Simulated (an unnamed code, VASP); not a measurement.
## KZn5Pd in VASP and in the unnamed code

```
K Zn Pd
1.0
     4.07371    0.00000    0.00000
     0.00000    4.07371    0.00000
     0.00000    0.00000    7.15487
K Zn Pd
1 5 1
Direct
  0.50000 0.50000 0.00000
  0.50000 0.00000 0.72620
  0.00000 0.50000 0.72620
  0.50000 0.00000 0.27380
  0.00000 0.50000 0.27380
  0.00000 0.00000 0.00000
  0.00000 0.00000 0.50000
```

Alike in both runs: task relaxation of cell and atoms; functional PBE; k mesh 4 × 4 × 4; occupations gaussian, width 0.1 eV; no spin polarisation.

|  | VASP | unnamed code |
| --- | --- | --- |
| version | VASP 6.6.1 | unnamed code |
| potentials or method | VASP PAW PBE potentials, release 64 (K_sv, Zn, Pd), cutoff 600 eV | scalar-relativistic, plane waves, PAW |
| valence electrons in the cell | 79 | 87 |

|  | VASP | unnamed code | unnamed code less VASP |
| --- | --- | --- | --- |
| gap on the k mesh at the Fermi level, each at its own relaxed structure (eV) | none | none | - |
| relaxed volume (Å³/atom) | 22.00 | 21.89 | -0.113 |
| relaxed cell length with the largest relative difference (Å) | 4.479 | 4.470 | -0.0088 |

A gap of «none» marks a metal or a gap that the smearing closes. VASP's potentials hold 79 valence electrons a cell and the unnamed code's 87, so a difference there can come from the potentials and not from the codes.

The k mesh is coarse, so the values compare programs but aren't converged. Noted on VASP's run: the volume moved by over 15 %.

How long it took:

|  | VASP | unnamed code |
| --- | --- | --- |
| wall time | not given | 134 s |
| run on | 1 core | 1 thread |
| processor | Intel Xeon 6975P-C (Granite Rapids) | Intel Xeon at 2.7 GHz |
| launch command | `mpirun -np 1 vasp_std > vasp.out` | `dft run input.yaml --threads 1 --pin off --max-ram 2560MiB --backend cpu --events-out ev --progress --plain --runs-dir out` |

Each run was timed once on a shared host, so it is rough. The unnamed code's time covers its whole relaxation, of 9 steps. The unnamed code was a development build.
